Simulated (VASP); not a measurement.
# C (Fd-3m) in VASP: settings compared, part 2 of 2

VASP 6.6.1.

**3. Single point, r2SCAN**

The input, POSCAR:

```
C
1.0
    0.0000000000      1.7858109333      1.7858109333
    1.7858109333      0.0000000000      1.7858109333
    1.7858109333      1.7858109333      0.0000000000
C
2
Direct
    0.0000000000      0.0000000000      0.0000000000
    0.2500000000      0.2500000000      0.2500000000
```

The input, INCAR.step1:

```
ALGO = Normal ; EDIFF = 1E-5
ENCUT = 660 ; GGA = PE
GGA_COMPAT = False ; ISMEAR = -1
ISYM = 0 ; LASPH = True
LCHARG = False ; LREAL = False
LWAVE = True ; NBANDS = 11
NELM = 120 ; PREC = Accurate
SIGMA = 0.01
```

The input, INCAR.step2:

```
ALGO = Normal ; EDIFF = 1E-6
ENCUT = 660 ; GGA_COMPAT = False
ISIF = 2 ; ISMEAR = -1
ISTART = 1 ; ISYM = 0
LASPH = True ; LCHARG = True
LELF = True ; LMIXTAU = True
LREAL = False ; LVHAR = True
LWAVE = False ; METAGGA = R2SCAN
NBANDS = 11 ; NELM = 120
PREC = Accurate ; SIGMA = 0.01
```

The input, KPOINTS:

```
Automatic mesh
0
Gamma
  6 6 6
  0.5 0.5 0.5
```

Potentials or basis: VASP PAW PBE potentials, release 64 (C).

Launch:

```sh
$ cat potpaw_PBE.64/C/POTCAR > POTCAR
$ cp INCAR.step1 INCAR
$ mpirun -np 1 vasp_std > vasp.out
$ cp INCAR.step2 INCAR
$ mpirun -np 1 vasp_std > vasp.out
```

OUTCAR:

```text
EDIFF = 1E-6
   ENCUT = 660
   ISIF = 2
   ISMEAR = -1
   ISTART = 1
   ISYM = 0
   LASPH = True
   LREAL = False
   METAGGA = R2SCAN
   NELM = 120
   PREC = Accurate

 ion  position               nearest neighbor table
   1  0.000  0.000  0.000-   2 1.55   2 1.55   2 1.55   2 1.55
   2  0.250  0.250  0.250-   1 1.55   1 1.55   1 1.55   1 1.55

IMPORTANT INFORMATION: All symmetrisations will be switched off!
NOSYMM: (Re-)initialisation of all symmetry stuff for point group C_1.

----------------------------------------------------------------------------------------

                                     Primitive cell

  volume of cell :      11.3903

  direct lattice vectors                    reciprocal lattice vectors
     0.000000000  1.785810933  1.785810933    -0.279984846  0.279984846  0.279984846
     1.785810933  0.000000000  1.785810933     0.279984846 -0.279984846  0.279984846
     1.785810933  1.785810933  0.000000000     0.279984846  0.279984846 -0.279984846

  length of vectors
     2.525518042  2.525518042  2.525518042     0.484947979  0.484947979  0.484947979

  position of ions in fractional coordinates (direct lattice)
     0.000000000  0.000000000  0.000000000
     0.250000000  0.250000000  0.250000000

  ion indices of the primitive-cell ions
   primitive index   ion index
                 1           1
                 2           2

----------------------------------------------------------------------------------------

 KPOINTS: Automatic mesh

Automatic generation of k-mesh.
 Grid dimensions read from file:
 generate k-points for:    6    6    6

 Generating k-lattice:

  Cartesian coordinates                     Fractional coordinates (reciprocal lattice)
    -0.046664141  0.046664141  0.046664141     0.166666667  0.000000000  0.000000000
     0.046664141 -0.046664141  0.046664141     0.000000000  0.166666667  0.000000000
     0.046664141  0.046664141 -0.046664141     0.000000000  0.000000000  0.166666667

  Length of vectors
     0.080824663  0.080824663  0.080824663

  Shift w.r.t. Gamma in fractional coordinates (k-lattice)
     0.500000000  0.500000000  0.500000000

 Subroutine IBZKPT returns following result:
 ===========================================

 Found    432 irreducible k-points:

 Following reciprocal coordinates:
            Coordinates               Weight
  0.083333  0.083333  0.083333      2.000000
  0.083333  0.000000  0.000000      2.000000
  0.000000  0.000000 -0.083333      2.000000
  0.000000  0.083333  0.000000      2.000000
  0.250000  0.083333  0.083333      2.000000
  0.083333  0.250000  0.083333      2.000000
[... 16 lines left out ...]
  0.000000  0.333333 -0.083333      2.000000
  0.333333  0.000000 -0.083333      2.000000
 [... further k-points ...]
   k-points           NKPTS =    432   k-points in BZ     NKDIM =    432   number of bands    NBANDS=     11
   number of dos      NEDOS =    301   number of ions     NIONS =      2
   total plane-waves  NPLWV =  13824
   dimension x,y,z NGX =    24 NGY =   24 NGZ =   24
   dimension x,y,z NGXF=    48 NGYF=   48 NGZF=   48
   ions per type =               2
   NGX,Y,Z   is equivalent  to a cutoff of  15.80, 15.80, 15.80 a.u.
   NGXF,Y,Z  is equivalent  to a cutoff of  31.60, 31.60, 31.60 a.u.
 SYSTEM =  unknown system
   PREC   = accura    normal or accurate (medium, high low for compatibility)
   ISTART =      1    job   : 0-new  1-cont  2-samecut
   ICHARG =      0    charge: 1-file 2-atom 10-const
   ISPIN  =      1    spin polarized calculation?
   LNONCOLLINEAR =      F non collinear calculations
   LSORBIT =      F    spin-orbit coupling
   LASPH  =      T    aspherical Exc in radial PAW
   ENCUT  =  660.0 eV  48.51 Ry    6.96 a.u.   5.29  5.29  5.29*2*pi/ulx,y,z
   NELM   =    120;   NELMIN=  2; NELMDL=  0     # of ELM steps
   EDIFF  = 0.1E-05   stopping-criterion for ELM
   LREAL  =      F    real-space projection
   EDIFFG = 0.1E-04   stopping-criterion for IOM
   NSW    =      0    number of steps for IOM
   IBRION =     -1    ionic relax: 0-MD 1-quasi-New 2-CG
   NFREE  =      0    steps in history (QN), initial steepest desc. (CG)
   ISIF   =      2    stress and relaxation
   ISYM   =      0    0-nonsym 1-usesym 2-fastsym
   POTIM  = 0.5000    time-step for ionic-motion
   TEBEG  =    0.0;   TEEND  =   0.0 temperature during run
   PSTRESS=    0.0 pullay stress
   NELECT =       8.0000    total number of electrons
   NUPDOWN=      -1.0000    fix difference up-down
   EMIN   =  10.00;   EMAX   =-10.00  energy-range for DOS
   EFERMI =   0.00;   METHOD = LEGACY
   ISMEAR =    -1;   SIGMA  =   0.01  broadening in eV -4-tet -1-fermi 0-gaus
   EFERMI_NEDOS =   21; number of points for ismear=-14 and -15
   IALGO  =     38    algorithm
   IMIX   =      4    mixing-type and parameters
     AMIX     =   0.40;   BMIX     =  1.00
     AMIX_MAG =   1.60;   BMIX_MAG =  1.00
  volume/ion in A,a.u.               =       5.70        38.43
  Fermi-wavevector in a.u.,A,eV,Ry     =   1.455211  2.749950 28.812235  2.117640
  Thomas-Fermi vector in A             =   2.572272
   LORBIT       =      0    0 simple, 1 ext, 2 COOP (PROOUT), +10 PAW based schemes
   METAGGA = R2SCAN    functional components
   LHFCALC =     F    Hartree Fock is set to
   AEXX    =    0.0000 exact exchange contribution
   IVDW    =     0    specifies the selected vdW correction
   LEPSILON=     F    determine dielectric tensor
   LRPA    =     F    only Hartree local field effects (RPA)
 non-spin polarized calculation
  energy-cutoff  :      660.00
  volume of cell :       11.39
 maximum number of plane-waves:       448
 NGX is ok and might be reduce to    24

 number of electron       8.0000000 magnetization

 Free energy of the ion-electron system (eV)
  ---------------------------------------------------
  ext. energy  EPLUGINS =         0.00000000
  ---------------------------------------------------
  free energy    TOTEN  =       -19.66838724 eV

  energy without entropy =      -19.66838724  energy(sigma->0) =      -19.66838724

 E-fermi :   9.5680     XC(G=0): -14.2343

 val. band max:        9.3068580303   @ k =   0.0833   0.0000   0.0000
 cond. band min:      14.4649815235   @ k =   0.0000  -0.3333  -0.4167
 fundamental gap:      5.1581234932
 Fermi energy:         9.5679874378

 k-point     1 :       0.0833    0.0833    0.0833
  band No.  band energies     occupation
      1     -12.7866      2.00000
      2       8.3377      2.00000
      3       9.3069      2.00000
      4       9.3069      2.00000
      5      15.9251      0.00000
      6      15.9251      0.00000
      7      16.2369      0.00000
      8      23.5759      0.00000
      9      30.3354      0.00000
     10      34.9513      0.00000
     11      34.9513      0.00000

 k-point     2 :       0.0833    0.0000    0.0000
  band No.  band energies     occupation
      1     -12.7866      2.00000
      2       8.3377      2.00000
      3       9.3069      2.00000
      4       9.3069      2.00000
      5      15.9251      0.00000
      6      15.9251      0.00000
      7      16.2369      0.00000
      8      23.5759      0.00000
      9      30.3354      0.00000
     10      34.9513      0.00000
     11      34.9513      0.00000

 k-point     3 :       0.0000    0.0000   -0.0833
  band No.  band energies     occupation
      1     -12.7866      2.00000
      2       8.3377      2.00000
      3       9.3069      2.00000
      4       9.3069      2.00000
      5      15.9251      0.00000
      6      15.9251      0.00000
      7      16.2369      0.00000
      8      23.5759      0.00000
      9      30.3354      0.00000
     10      34.9513      0.00000
     11      34.9513      0.00000
[... 267 lines left out ...]
 k-point    23 :       0.0000    0.3333   -0.0833
  band No.  band energies     occupation
      1      -9.1637      2.00000
      2      -1.0268      2.00000
      3       5.8296      2.00000
      4       7.1786      2.00000
      5      18.4462      0.00000
      6      18.6152      0.00000
      7      19.2878      0.00000
      8      25.5957      0.00000
      9      31.7818      0.00000
     10      32.7406      0.00000
     11      35.2378      0.00000

 k-point    24 :       0.3333    0.0000   -0.0833
  band No.  band energies     occupation
      1      -9.1637      2.00000
      2      -1.0268      2.00000
      3       5.8296      2.00000
      4       7.1786      2.00000
      5      18.4462      0.00000
      6      18.6152      0.00000
      7      19.2878      0.00000
      8      25.5957      0.00000
      9      31.7818      0.00000
     10      32.7406      0.00000
     11      35.2378      0.00000

 [... further k-points ...]

------------------------ aborting loop because EDIFF is reached ----------------------------------------

  FORCE on cell =-STRESS in cart. coord.  units (eV):
  Direction    XX          YY          ZZ          XY          YZ          ZX
  --------------------------------------------------------------------------------------
  -------------------------------------------------------------------------------------
  Total       -0.2919580     -0.2919580     -0.2919580     -0.0000005     -0.0000006     -0.0000005
  in kB      -41.0671465    -41.0671474    -41.0671466     -0.0000765     -0.0000787     -0.0000753
  external PRESSURE =     -41.0671468 kB  Pullay stress =       0.0000000 kB

 VOLUME and BASIS-vectors are now :
 -----------------------------------------------------------------------------
  energy-cutoff  :      660.00
  volume of cell :       11.39
      direct lattice vectors                 reciprocal lattice vectors
     0.000000000  1.785810933  1.785810933    -0.279984846  0.279984846  0.279984846
     1.785810933  0.000000000  1.785810933     0.279984846 -0.279984846  0.279984846
     1.785810933  1.785810933  0.000000000     0.279984846  0.279984846 -0.279984846

 POSITION                                       TOTAL-FORCE (eV/Angst)
 -----------------------------------------------------------------------------------
      0.00000      0.00000      0.00000         0.000000      0.000000      0.000000
      0.89291      0.89291      0.89291        -0.000000     -0.000000     -0.000000
 -----------------------------------------------------------------------------------
    total drift:                               -0.000000     -0.000000     -0.000000

  FREE ENERGIE OF THE ION-ELECTRON SYSTEM (eV)
  ---------------------------------------------------
  free  energy   TOTEN  =       -19.6683872404 eV

  energy  without entropy=      -19.6683872404  energy(sigma->0) =      -19.66838724
```

It took 3 min on 1 thread of Intel Xeon (Emerald Rapids), shared host; peak memory 0.18 GiB.

What came out:

```yaml
Free_energy: -19.6684 eV
Pressure: -4.1 GPa
Band_gap_on_the_k_mesh: 5.16 eV (least direct gap 6.62 eV)
```

Levels at points of the mesh, in eV from the valence-band top:
| k point | band 1 | band 2 | band 3 | band 4 | band 5 | band 6 | band 7 | band 8 |
| --- | --- | --- | --- | --- | --- | --- | --- | --- |
| (0.08, 0.08, 0.08) | -22.09 | -0.97 | 0.00 | 0.00 | 6.62 | 6.62 | 6.93 | 14.27 |

Caveat: the cell stands under tension; the PAW data sets were made with another functional, which shifts forces and pressure a little; a shifted mesh leaves out Γ, where band edges can lie.

**4. Single point, r2SCAN**

POSCAR is that of step 3.

The input, INCAR.step1:

```
PREC = Accurate
ENCUT = 660
ISMEAR = -1
SIGMA = 0.01
LREAL = False
LASPH = True
NELM = 120
NBANDS = 11
GGA = PE
ALGO = Normal
EDIFF = 1E-5
LWAVE = True
LCHARG = False
GGA_COMPAT = False
```

The input, INCAR.step2:

```
PREC = Accurate
ENCUT = 660
EDIFF = 1E-6
ISMEAR = -1
SIGMA = 0.01
LREAL = False
LASPH = True
NELM = 120
ALGO = Normal
ISIF = 2
LWAVE = False
LCHARG = False
METAGGA = R2SCAN
LMIXTAU = True
NBANDS = 11
ISTART = 1
GGA_COMPAT = False
```

The input, KPOINTS:

```
regular mesh
0
Gamma
  13 13 13
```

Potentials or basis: VASP PAW PBE potentials, release 64 (C).

Launch:

```sh
$ cat potpaw_PBE.64/C/POTCAR > POTCAR
$ cp INCAR.step1 INCAR
$ mpirun -np 1 vasp_std > vasp.out
$ cp INCAR.step2 INCAR
$ mpirun -np 1 vasp_std > vasp.out
```

OUTCAR:

```text
PREC = Accurate
   ENCUT = 660
   EDIFF = 1E-6
   ISMEAR = -1
   LREAL = False
   LASPH = True
   NELM = 120
   ISIF = 2
   METAGGA = R2SCAN
   ISTART = 1

 ion  position               nearest neighbor table
   1  0.000  0.000  0.000-   2 1.55   2 1.55   2 1.55   2 1.55
   2  0.250  0.250  0.250-   1 1.55   1 1.55   1 1.55   1 1.55

  LATTYP: Found a face centered cubic cell.
 ALAT       =     3.5716218666

  Lattice vectors:

 A1 = (   0.0000000000,   1.7858109333,   1.7858109333)
 A2 = (   1.7858109333,   0.0000000000,   1.7858109333)
 A3 = (   1.7858109333,   1.7858109333,   0.0000000000)

Analysis of symmetry for initial positions (statically):
=====================================================================
 Subroutine PRICEL returns:
 Original cell was already a primitive cell.

 Routine SETGRP: Setting up the symmetry group for a
 face centered cubic supercell.

 Subroutine GETGRP returns: Found 48 space group operations
 (whereof 24 operations were pure point group operations)
 out of a pool of 48 trial point group operations.

The static configuration has the point symmetry T_d .
 The point group associated with its full space group is O_h .

Analysis of symmetry for dynamics (positions and initial velocities):
=====================================================================
 Subroutine PRICEL returns:
 Original cell was already a primitive cell.

 Routine SETGRP: Setting up the symmetry group for a
 face centered cubic supercell.

 Subroutine GETGRP returns: Found 48 space group operations
 (whereof 24 operations were pure point group operations)
 out of a pool of 48 trial point group operations.

The dynamic configuration has the point symmetry T_d .
 The point group associated with its full space group is O_h .

 Subroutine INISYM returns: Found 48 space group operations
 (whereof 24 operations are pure point group operations),
 and found     1 'primitive' translations
[... 119 lines left out ...]
   LORBIT       =      0    0 simple, 1 ext, 2 COOP (PROOUT), +10 PAW based schemes
   METAGGA = R2SCAN    functional components
   LHFCALC =     F    Hartree Fock is set to
   AEXX    =    0.0000 exact exchange contribution
   IVDW    =     0    specifies the selected vdW correction
   LEPSILON=     F    determine dielectric tensor
   LRPA    =     F    only Hartree local field effects (RPA)
 non-spin polarized calculation
  energy-cutoff  :      660.00
  volume of cell :       11.39
 maximum number of plane-waves:       449
 NGX is ok and might be reduce to    24

 number of electron       8.0000000 magnetization

 Free energy of the ion-electron system (eV)
  ---------------------------------------------------
  ext. energy  EPLUGINS =         0.00000000
  ---------------------------------------------------
  free energy    TOTEN  =       -19.66830436 eV

  energy without entropy =      -19.66830436  energy(sigma->0) =      -19.66830436

 E-fermi :   9.9712     XC(G=0): -14.2343

 val. band max:        9.6503393402   @ k =   0.0000   0.0000   0.0000
 cond. band min:      13.9793760370   @ k =   0.3846   0.3846   0.0000
 fundamental gap:      4.3290366968
 Fermi energy:         9.9712242593

 k-point     1 :       0.0000    0.0000    0.0000
  band No.  band energies     occupation
      1     -12.9866      2.00000
      2       9.6503      2.00000
      3       9.6503      2.00000
      4       9.6503      2.00000
      5      15.4749      0.00000
      6      15.4749      0.00000
      7      15.4749      0.00000
      8      23.3688      0.00000
      9      29.9920      0.00000
     10      36.9944      0.00000
     11      36.9944      0.00000
[... 309 lines left out ...]
 k-point    24 :       0.4615    0.1538    0.0000
  band No.  band energies     occupation
      1      -7.7904      2.00000
      2      -2.1969      2.00000
      3       4.9426      2.00000
      4       5.5279      2.00000
      5      17.0589      0.00000
      6      20.7686      0.00000
      7      20.9779      0.00000
      8      24.3306      0.00000
      9      31.4061      0.00000
     10      34.1559      0.00000
     11      37.9369      0.00000

 [... further k-points ...]

------------------------ aborting loop because EDIFF is reached ----------------------------------------

  FORCE on cell =-STRESS in cart. coord.  units (eV):
  Direction    XX          YY          ZZ          XY          YZ          ZX
  --------------------------------------------------------------------------------------
  -------------------------------------------------------------------------------------
  Total       -0.2918471     -0.2918471     -0.2918471     -0.0000000     -0.0000000     -0.0000000
  in kB      -41.0515494    -41.0515494    -41.0515494     -0.0000000     -0.0000000     -0.0000000
  external PRESSURE =     -41.0515494 kB  Pullay stress =       0.0000000 kB

 VOLUME and BASIS-vectors are now :
 -----------------------------------------------------------------------------
  energy-cutoff  :      660.00
  volume of cell :       11.39
      direct lattice vectors                 reciprocal lattice vectors
     0.000000000  1.785810933  1.785810933    -0.279984846  0.279984846  0.279984846
     1.785810933  0.000000000  1.785810933     0.279984846 -0.279984846  0.279984846
     1.785810933  1.785810933  0.000000000     0.279984846  0.279984846 -0.279984846

 POSITION                                       TOTAL-FORCE (eV/Angst)
 -----------------------------------------------------------------------------------
      0.00000      0.00000      0.00000         0.000000      0.000000      0.000000
      0.89291      0.89291      0.89291        -0.000000     -0.000000     -0.000000
 -----------------------------------------------------------------------------------
    total drift:                               -0.000000      0.000000      0.000000

  FREE ENERGIE OF THE ION-ELECTRON SYSTEM (eV)
  ---------------------------------------------------
  free  energy   TOTEN  =       -19.6683043585 eV

  energy  without entropy=      -19.6683043585  energy(sigma->0) =      -19.66830436
```

OSZICAR.step1:

```text
N       E                     dE             d eps       ncg     rms          rms(c)
DAV:   1     0.467367127961E+01    0.46737E+01   -0.56863E+03  1864   0.877E+02
DAV:   2    -0.183113449195E+02   -0.22985E+02   -0.22121E+02  2383   0.138E+02
DAV:   3    -0.188227043362E+02   -0.51136E+00   -0.50968E+00  2182   0.162E+01
DAV:   4    -0.188236375977E+02   -0.93326E-03   -0.93324E-03  1998   0.834E-01
DAV:   5    -0.188236387305E+02   -0.11327E-05   -0.11327E-05  2141   0.287E-02    0.550E+00
DAV:   6    -0.183516721461E+02    0.47197E+00   -0.24592E-01  1905   0.349E+00    0.328E+00
DAV:   7    -0.181927309301E+02    0.15894E+00   -0.30233E-01  1992   0.393E+00    0.743E-01
DAV:   8    -0.181945167136E+02   -0.17858E-02   -0.85777E-03  1947   0.697E-01    0.430E-02
DAV:   9    -0.181945566959E+02   -0.39982E-04   -0.59693E-05  2193   0.626E-02    0.241E-02
DAV:  10    -0.181945777609E+02   -0.21065E-04   -0.15731E-05  1974   0.349E-02    0.518E-03
DAV:  11    -0.181945778008E+02   -0.39903E-07   -0.24544E-07   969   0.458E-03
   1 F= -.18194578E+02 E0= -.18194578E+02  d E =-.224634E-18
```

Wall time 39 s (1 thread of Intel Xeon 8481C, shared host); peak memory 0.14 GiB.

Results:

```
Free energy            : -19.6683 eV
Pressure               : -4.1 GPa
Band gap on the k mesh : 4.33 eV (least direct gap 5.82 eV)
```

Caveat: the cell stands under tension; the PAW data sets were made with another functional, which shifts forces and pressure a little; an odd mesh through Γ misses points on the zone boundary, where band edges can lie.

**5. Overview**

```tsv
task	level	cell	k mesh	cutoff (eV)	smearing	gap on the mesh (eV)	pressure (GPa)
relaxation of the atoms	PBE	atoms relaxed	6 × 6 × 6, shifted	520	gaussian 0.01 eV	4.92	0.6
single point	r2SCAN	as given	6 × 6 × 6, shifted	660	fermi-dirac 0.01 eV	5.16	-4.1
single point	r2SCAN	as given	13 × 13 × 13	660	fermi-dirac 0.01 eV	4.33	-4.1
```

Alike in all rows: potentials or basis VASP PAW PBE potentials, release 64 (C); no spin polarisation.

Caveats: a shifted mesh leaves out Γ, where band edges can lie (at least some runs); the cell stands under tension (at least some runs); the PAW data sets were made with another functional, which shifts forces and pressure a little (at least some runs); the relaxation stopped at its first step, so nothing moved (at least some runs); an odd mesh through Γ misses points on the zone boundary, where band edges can lie (at least some runs).

Total energies depend on the potentials used, so only differences within one code and one set of settings carry meaning.
